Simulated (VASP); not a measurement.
# ZrFePb2O6 (a cell with a defect) in VASP: further runs

Runs on ZrFePb2O6 (a cell with a defect). Level: PBE+U. Tasks: single point.

Everything below comes from runs of VASP 6.6.1. Logs are shortened: lines on timing, memory, paths and dates and some standing lists are left out, and cuts for length are marked.

## 1. The cell of the first run

The cell holds a defect, 10 atoms: a = 4.134 Å, b = 5.890 Å, c = 5.897 Å, α = 90.00°, β = 90.00°, γ = 90.00°.

## 2. Single point, PBE+U, collinear spin, ferromagnetic start

The input, INCAR:

```
  PREC = Accurate
  ENCUT = 520
  EDIFF = 1E-6
  ISMEAR = -1
  SIGMA = 0.02
  LREAL = F
  LASPH = T
  NELM = 200
  ALGO = Normal
  ISIF = 2
  LWAVE = F
  LCHARG = F
  ISPIN = 2
  MAGMOM = 0 0 0 0 0 0 0 0 0 0.4
  LORBIT = 11
  LMAXMIX = 4
  LDAU = T
  LDAUTYPE = 2
  LDAUL = -1 -1 -1 2
  LDAUU = 0 0 0 3
  LDAUJ = 0 0 0 0
  LDAUPRINT = 1
  GGA = PE
  NBANDS = 57
  GGA_COMPAT = F
```

The input, KPOINTS:

```
regular mesh
0
Gamma
  3 2 2
```

The input, POSCAR:

```
ZrFePb2O6
1.0
    4.1340000000      0.0000000000      0.0000000000
    0.0000000000      5.8900000000      0.0000000000
    0.0000000000      0.0000000000      5.8970000000
Pb O Zr Fe
2 6 1 1
Direct
    0.9968171500      0.0157058700      0.9965437200
    0.0065115100      0.5084064300      0.5024296300
    0.4808347200      0.2628680800      0.2134458400
    0.5059865800      0.7439535800      0.2233607500
    0.9940592100      0.5023366800      0.9783567800
    0.5143185800      0.7599181900      0.7174416200
    0.4939448100      0.2357381300      0.7292261300
    0.0035026400      0.9957908100      0.4793704500
    0.4919395200      0.4947165600      0.9653618500
    0.4960415100      0.9957286600      0.4685153100
```

Potentials or basis: VASP PAW PBE potentials, release 64 (Pb_d, O, Zr_sv, Fe).

Command:

```
$ cat potpaw_PBE.64/Pb_d/POTCAR potpaw_PBE.64/O/POTCAR potpaw_PBE.64/Zr_sv/POTCAR potpaw_PBE.64/Fe/POTCAR > POTCAR
$ mpirun -np 1 vasp_std > vasp.out
```

OUTCAR:

```text
PREC = Accurate
   ENCUT = 520
   EDIFF = 1E-6
   ISMEAR = -1
   LREAL = F
   LASPH = T
   NELM = 200
   ISIF = 2
   ISPIN = 2
   LORBIT = 11
   GGA = PE

 ion  position               nearest neighbor table
   1  0.997  0.016  0.997-   3 2.79   8 2.85   5 2.87   3 2.88   7 2.90   4 2.91   7 2.91   4 2.96
                             6 2.99   5 3.03   8 3.05  10 3.47  10 3.47   9 3.49   9 3.51   9 3.69
   2  0.007  0.508  0.502-   5 2.81   6 2.82   6 2.87   8 2.87   7 2.90   3 2.97   7 2.98   4 2.98
                             4 2.99   8 3.02   9 3.39   9 3.46  10 3.52  10 3.57   9 3.75   9 3.82
   3  0.481  0.263  0.213-   9 2.00  10 2.18   1 2.79   1 2.88   2 2.97
   4  0.506  0.744  0.223-  10 2.07   9 2.11   1 2.91   1 2.96   2 2.98   2 2.99
   5  0.994  0.502  0.978-   9 2.06   9 2.08   2 2.81   1 2.87   1 3.03
   6  0.514  0.760  0.717-  10 2.02   9 2.14   2 2.82   2 2.87   1 2.99
   7  0.494  0.236  0.729-   9 2.07  10 2.09   1 2.90   2 2.90   1 2.91   2 2.98
   8  0.004  0.996  0.479-  10 2.04  10 2.10   1 2.85   2 2.87   2 3.02   1 3.05
   9  0.492  0.495  0.965-   3 2.00   5 2.06   7 2.07   5 2.08   4 2.11   6 2.14   2 3.39   2 3.46
                             1 3.49   1 3.51   1 3.69   1 3.72   2 3.75   2 3.82
  10  0.496  0.996  0.469-   6 2.02   8 2.04   4 2.07   7 2.09   8 2.10   3 2.18   1 3.47   1 3.47
                             2 3.52   2 3.57

  LATTYP: Found a simple orthorhombic cell.
 ALAT       =     4.1340000000
 B/A-ratio  =     1.4247701984
 C/A-ratio  =     1.4264634736

  Lattice vectors:

 A1 = (   4.1340000000,   0.0000000000,   0.0000000000)
 A2 = (   0.0000000000,   5.8900000000,   0.0000000000)
 A3 = (   0.0000000000,   0.0000000000,   5.8970000000)

Analysis of symmetry for initial positions (statically):
=====================================================================
 Subroutine PRICEL returns:
 Original cell was already a primitive cell.

 Routine SETGRP: Setting up the symmetry group for a
 simple orthorhombic supercell.

 Subroutine GETGRP returns: Found  1 space group operations
 (whereof  1 operations were pure point group operations)
 out of a pool of  8 trial point group operations.

The static configuration has the point symmetry C_1 .

Analysis of symmetry for dynamics (positions and initial velocities):
=====================================================================
 Subroutine PRICEL returns:
 Original cell was already a primitive cell.

 Routine SETGRP: Setting up the symmetry group for a
 simple orthorhombic supercell.

 Subroutine GETGRP returns: Found  1 space group operations
 (whereof  1 operations were pure point group operations)
 out of a pool of  8 trial point group operations.

The dynamic configuration has the point symmetry C_1 .

Analysis of structural, dynamic, and magnetic symmetry:
=====================================================================
 Subroutine PRICEL returns:
 Original cell was already a primitive cell.

 Routine SETGRP: Setting up the symmetry group for a
 simple orthorhombic supercell.

 Subroutine GETGRP returns: Found  1 space group operations
 (whereof  1 operations were pure point group operations)
 out of a pool of  8 trial point group operations.

The overall configuration has the point symmetry C_1 .

 Subroutine INISYM returns: Found  1 space group operations
 (whereof  1 operations are pure point group operations),
 and found     1 'primitive' translations

----------------------------------------------------------------------------------------

                                     Primitive cell

  volume of cell :     143.5876

  direct lattice vectors                    reciprocal lattice vectors
     4.134000000  0.000000000  0.000000000     0.241896468  0.000000000  0.000000000
     0.000000000  5.890000000  0.000000000     0.000000000  0.169779287  0.000000000
     0.000000000  0.000000000  5.897000000     0.000000000  0.000000000  0.169577751

  length of vectors
     4.134000000  5.890000000  5.897000000     0.241896468  0.169779287  0.169577751

[... 127 lines left out ...]
  0.9733 -0.0006  0.0000  0.0002  0.0003
 -0.0006  0.9295 -0.0010  0.0012  0.0009
  0.0000 -0.0010  0.9597 -0.0000  0.0201
  0.0002  0.0012 -0.0000  0.9733  0.0002
  0.0003  0.0009  0.0201  0.0002  0.9378

spin component  2

  0.1362  0.0018  0.0004  0.0032  0.0005
  0.0018  0.2975  0.0012 -0.0026 -0.0013
  0.0004  0.0012  0.1496  0.0007 -0.0732
  0.0032 -0.0026  0.0007  0.1370 -0.0007
  0.0005 -0.0013 -0.0732 -0.0007  0.2296

 occupancies and eigenvectors

  o =  0.1062  v =  0.0000  0.0000  0.0000  0.0000  0.0000 -0.0193 -0.0019  0.8599 -0.0061  0.5101      0.0000  0.0000  0.0000  0.0000  0.0000  0.0000  0.0000  0.0000  0.0000  0.0000
  o =  0.1333  v =  0.0000  0.0000  0.0000  0.0000  0.0000 -0.7484  0.0186 -0.0118  0.6629 -0.0004      0.0000  0.0000  0.0000  0.0000  0.0000  0.0000  0.0000  0.0000  0.0000  0.0000
  o =  0.1398  v =  0.0000  0.0000  0.0000  0.0000  0.0000  0.6629  0.0048  0.0128  0.7485  0.0125      0.0000  0.0000  0.0000  0.0000  0.0000  0.0000  0.0000  0.0000  0.0000  0.0000
  o =  0.2730  v =  0.0000  0.0000  0.0000  0.0000  0.0000 -0.0022 -0.0709  0.5088  0.0081 -0.8579      0.0000  0.0000  0.0000  0.0000  0.0000  0.0000  0.0000  0.0000  0.0000  0.0000
  o =  0.2977  v =  0.0000  0.0000  0.0000  0.0000  0.0000  0.0106  0.9973  0.0380 -0.0154 -0.0601      0.0000  0.0000  0.0000  0.0000  0.0000  0.0000  0.0000  0.0000  0.0000  0.0000
  o =  0.9255  v = -0.0088 -0.3083 -0.4882  0.0045  0.8164  0.0000  0.0000  0.0000  0.0000  0.0000      0.0000  0.0000  0.0000  0.0000  0.0000  0.0000  0.0000  0.0000  0.0000  0.0000
  o =  0.9299  v =  0.0125  0.9507 -0.1498 -0.0273  0.2697  0.0000  0.0000  0.0000  0.0000  0.0000      0.0000  0.0000  0.0000  0.0000  0.0000  0.0000  0.0000  0.0000  0.0000  0.0000
  o =  0.9716  v =  0.0883  0.0089 -0.8563  0.0300 -0.5079  0.0000  0.0000  0.0000  0.0000  0.0000      0.0000  0.0000  0.0000  0.0000  0.0000  0.0000  0.0000  0.0000  0.0000  0.0000
  o =  0.9732  v =  0.7364 -0.0297  0.0382 -0.6745  0.0233  0.0000  0.0000  0.0000  0.0000  0.0000      0.0000  0.0000  0.0000  0.0000  0.0000  0.0000  0.0000  0.0000  0.0000  0.0000
  o =  0.9736  v =  0.6706  0.0096  0.0672  0.7372  0.0470  0.0000  0.0000  0.0000  0.0000  0.0000      0.0000  0.0000  0.0000  0.0000  0.0000  0.0000  0.0000  0.0000  0.0000  0.0000

 number of electron      84.0000001 magnetization       4.0563019

 Free energy of the ion-electron system (eV)
  ---------------------------------------------------
  ext. energy  EPLUGINS =         0.00000000
  ---------------------------------------------------
  free energy    TOTEN  =       -68.38388706 eV

  energy without entropy =      -68.38074089  energy(sigma->0) =      -68.38231398

 E-fermi :   4.4974     XC(G=0): -10.7851

 val. band max:        4.4698588698   @ k =   0.0000   0.5000   0.5000
 cond. band min:       4.5292992113   @ k =   0.3333   0.0000   0.0000
 fundamental gap:      0.0594403415
 Fermi energy:         4.4973632652

 spin component 1

 k-point     1 :       0.0000    0.0000    0.0000
  band No.  band energies     occupation
      1     -42.7809      1.00000
      2     -21.1730      1.00000
      3     -21.1096      1.00000
      4     -20.9163      1.00000
      5     -12.6237      1.00000
      6     -12.1999      1.00000
[... 445 lines left out ...]
     53      10.3781      0.00000
     54      10.4428      0.00000
 Fermi energy:         4.4973632652

 spin component 2

 k-point     1 :       0.0000    0.0000    0.0000
  band No.  band energies     occupation
      1     -42.7615      1.00000
      2     -21.1475      1.00000
      3     -21.0823      1.00000
      4     -20.8986      1.00000
      5     -12.5867      1.00000
      6     -12.1819      1.00000
[... 445 lines left out ...]
     53      10.4328      0.00000
     54      10.4954      0.00000
 [bands above 54 left out]

------------------------ aborting loop because EDIFF is reached ----------------------------------------

  FORCE on cell =-STRESS in cart. coord.  units (eV):
  Direction    XX          YY          ZZ          XY          YZ          ZX
  --------------------------------------------------------------------------------------
  -------------------------------------------------------------------------------------
  Total       -4.9785425     -6.4998062     -6.1427519      0.0701654     -0.5915228      0.1216280
  in kB      -55.5515154    -72.5260621    -68.5419824      0.7829184     -6.6003226      1.3571481
  external PRESSURE =     -65.5398533 kB  Pullay stress =       0.0000000 kB

 VOLUME and BASIS-vectors are now :
 -----------------------------------------------------------------------------
  energy-cutoff  :      520.00
  volume of cell :      143.59
      direct lattice vectors                 reciprocal lattice vectors
     4.134000000  0.000000000  0.000000000     0.241896468  0.000000000  0.000000000
     0.000000000  5.890000000  0.000000000     0.000000000  0.169779287  0.000000000
     0.000000000  0.000000000  5.897000000     0.000000000  0.000000000  0.169577751

 POSITION                                       TOTAL-FORCE (eV/Angst)
 -----------------------------------------------------------------------------------
      4.12084      0.09251      5.87662        -0.026483     -0.144953      0.062218
      0.02692      2.99451      2.96283        -0.054076      0.280648     -0.382174
      1.98777      1.54829      1.25869         0.179985     -1.941346      1.563148
      2.09175      4.38189      1.31716        -0.110377      1.466622      0.979344
      4.10944      2.95876      5.76937         0.026995     -0.020301     -0.591745
      2.12619      4.47592      4.23075        -0.234969      0.040219     -0.811811
      2.04197      1.38850      4.30025         0.042994     -0.318045     -1.094977
      0.01448      5.86521      2.82685         0.089439      0.034442     -0.474880
      2.03368      2.91388      5.69274         0.217921      0.848127      0.370757
      2.05064      5.86484      2.76283        -0.131429     -0.245413      0.380120
 -----------------------------------------------------------------------------------
    total drift:                               -0.000008      0.000233     -0.000095

  FREE ENERGIE OF THE ION-ELECTRON SYSTEM (eV)
  ---------------------------------------------------
  free  energy   TOTEN  =       -68.3838870630 eV

  energy  without entropy=      -68.3807408928  energy(sigma->0) =      -68.38231398

 total charge

# of ion       s       p       d       tot
------------------------------------------
    1        1.523   0.306   9.850  11.678
    2        1.521   0.310   9.849  11.680
    3        1.574   3.390   0.000   4.965
    4        1.572   3.366   0.000   4.938
    5        1.570   3.469   0.000   5.039
    6        1.574   3.368   0.000   4.941
    7        1.573   3.381   0.000   4.954
    8        1.572   3.321   0.000   4.893
    9        2.201   6.077   1.485   9.763
   10        0.342   0.468   5.705   6.515
--------------------------------------------------
tot         15.021  27.456  26.889  69.366

 magnetization (x)

# of ion       s       p       d       tot
------------------------------------------
    1        0.003   0.004   0.000   0.007
    2        0.002   0.005   0.000   0.008
    3        0.003  -0.025   0.000  -0.022
    4        0.004  -0.008   0.000  -0.004
    5       -0.000  -0.003   0.000  -0.003
    6        0.005  -0.011   0.000  -0.006
    7        0.004  -0.018   0.000  -0.014
    8        0.010   0.082   0.000   0.092
    9        0.005  -0.007   0.044   0.042
   10        0.026   0.023   3.823   3.873
--------------------------------------------------
tot          0.063   0.042   3.868   3.973
```

Wall time 6.8 min (1 thread of Oxide Virtual Turin-like, shared host); peak memory 0.35 GiB.

What came out:

- Free energy: -68.3839 eV
- Pressure: -6.6 GPa
- Largest force: 2.499 eV/Å
- Net moment: 4.06 μB per cell
- Site moments: Pb +0.01; O -0.02, -0.00, -0.01, +0.09 (each value once); Zr +0.04; Fe +3.87 μB
- Valence electrons inside the program's atomic spheres: Pb 11.68; O 4.96, 4.94, 5.04, 4.95, 4.89 (each value once); Zr 9.76; Fe 6.51

Forces on the atoms (eV/Å):
```
Pb  -0.026 -0.145  0.062
Pb  -0.054  0.281 -0.382
O    0.180 -1.941  1.563
O   -0.110  1.467  0.979
O    0.027 -0.020 -0.592
O   -0.235  0.040 -0.812
O    0.043 -0.318 -1.095
O    0.089  0.034 -0.475
Zr   0.218  0.848  0.371
Fe  -0.131 -0.245  0.380
```

Eigenvalues of the final occupation matrices:
```csv
site,spin,trace,eigenvalues
site 10 d,1,4.77,0.93 0.93 0.97 0.97 0.97
site 10 d,2,0.95,0.11 0.13 0.14 0.27 0.30
```

Caveat: the k points lie up to 0.53 Å⁻¹ apart; spin-orbit coupling is left out, which moves the levels of the heavy elements.

(Part 1 of 2 ends here.)
